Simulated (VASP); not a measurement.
A run of VASP 6.6.1 is set up as follows.

Contents of INCAR:

```
SYSTEM = Si7O16
PREC = Accurate
ENCUT = 520
EDIFF = 1E-6
ISMEAR = -1
SIGMA = 0.05
LREAL = Auto
LASPH = .TRUE.
NELM = 80
ALGO = Normal
ISIF = 2
LWAVE = .FALSE.
LCHARG = .FALSE.
GGA = PE
IVDW = 12
IBRION = 2
NSW = 80
EDIFFG = -0.03
```

The input KPOINTS:

```
Automatic mesh
0
G
  2 2 3
  0 0 0
```

The input POSCAR:

```
Si7O16
1.0
   -4.1560000000     -4.1560000000      0.0000000000
    4.1560000000     -4.1560000000      0.0000000000
    0.0000000000      0.0000000000      5.3202000000
Si O
7 16
Direct
    0.5033043000      0.5016053000     -0.0009310000
    0.0003119000      0.5040155000      0.2471411000
   -0.0112329000      0.5009897000      0.7500033000
   -0.0080825000     -0.0005778000      0.0041624000
    0.5067531000      0.0028513000      0.2396486000
    0.0014264000      0.0034508000      0.4952952000
    0.5059335000     -0.0054488000      0.7541757000
    0.1929708000      0.5126757000      0.0097601000
    0.0042178000      0.1931199000      0.2426942000
    0.8185186000      0.4902823000     -0.0003203000
   -0.0026136000      0.8149942000      0.2516485000
    0.1975987000      0.5006627000      0.4954780000
   -0.0002102000      0.1922074000      0.7528784000
    0.8088399000      0.4996074000      0.4904678000
    0.0049235000      0.8093840000      0.7428144000
    0.6959264000      0.0020201000      0.0041145000
    0.4910803000      0.7005579000      0.2417976000
    0.3110470000     -0.0057305000     -0.0105057000
    0.4983499000      0.3020083000      0.2570450000
    0.6840721000      0.0004031000      0.4926867000
    0.5073109000      0.6954390000      0.7417244000
    0.3123836000     -0.0029020000      0.4952419000
    0.4930426000      0.3066511000      0.7545556000
```

Potentials or basis: VASP PAW PBE potentials, release 64 (Si, O).

Run with:

```bash
$ cat potpaw_PBE.64/Si/POTCAR potpaw_PBE.64/O/POTCAR > POTCAR
$ mpirun -np 1 vasp_std > vasp.out
```

Question: Predict the energy gained by relaxing.

Answer: 60.9 meV/atom.

Question: Estimate the band gap on the k mesh.

Answer: Zero (bands 62 and 63 overlap by 0.15 eV).

Question: Estimate the dispersion energy per atom.

Answer: -0.217 eV.

Final structure:
```
Si O
1.0
    -4.15600   -4.15600    0.00000
     4.15600   -4.15600    0.00000
     0.00000    0.00000    5.32020
Si O
7 16
Cartesian
  0.0001 -4.1620 5.3086
  2.0790 -2.0837 1.3193
  2.0782 -2.0845 3.9783
  0.0008 -0.0062 5.3096
  -2.0778 -2.0845 1.3310
  0.0006 -0.0060 2.6489
  -2.0779 -2.0834 3.9674
  1.2729 -2.8922 5.3088
  0.8067 -0.8140 1.3122
  -1.2723 -5.4325 5.3085
  3.3515 -3.3537 1.3118
  1.3034 -2.8624 2.6482
  0.8056 -0.8151 3.9860
  -1.3009 -5.4630 2.6488
  3.3505 -3.3540 3.9865
  -2.9041 -2.9128 5.3087
  0.8522 -5.0212 1.2346
  -1.2515 -1.2550 5.3102
  -0.8523 -3.3052 1.2360
  -2.8932 -2.9021 2.6494
  0.8550 -5.0166 4.0611
  -1.2615 -1.2658 2.6489
  -0.8551 -3.3058 4.0626
```

Caveat: the k points lie up to 0.53 Å⁻¹ apart.

Run time: the PBE+D3(BJ) relaxation behind this (23 atoms in its input) took 36 min of wall time on one MPI rank of Intel Xeon Platinum 8175M (Skylake/Cascade Lake). The host was shared with other jobs.
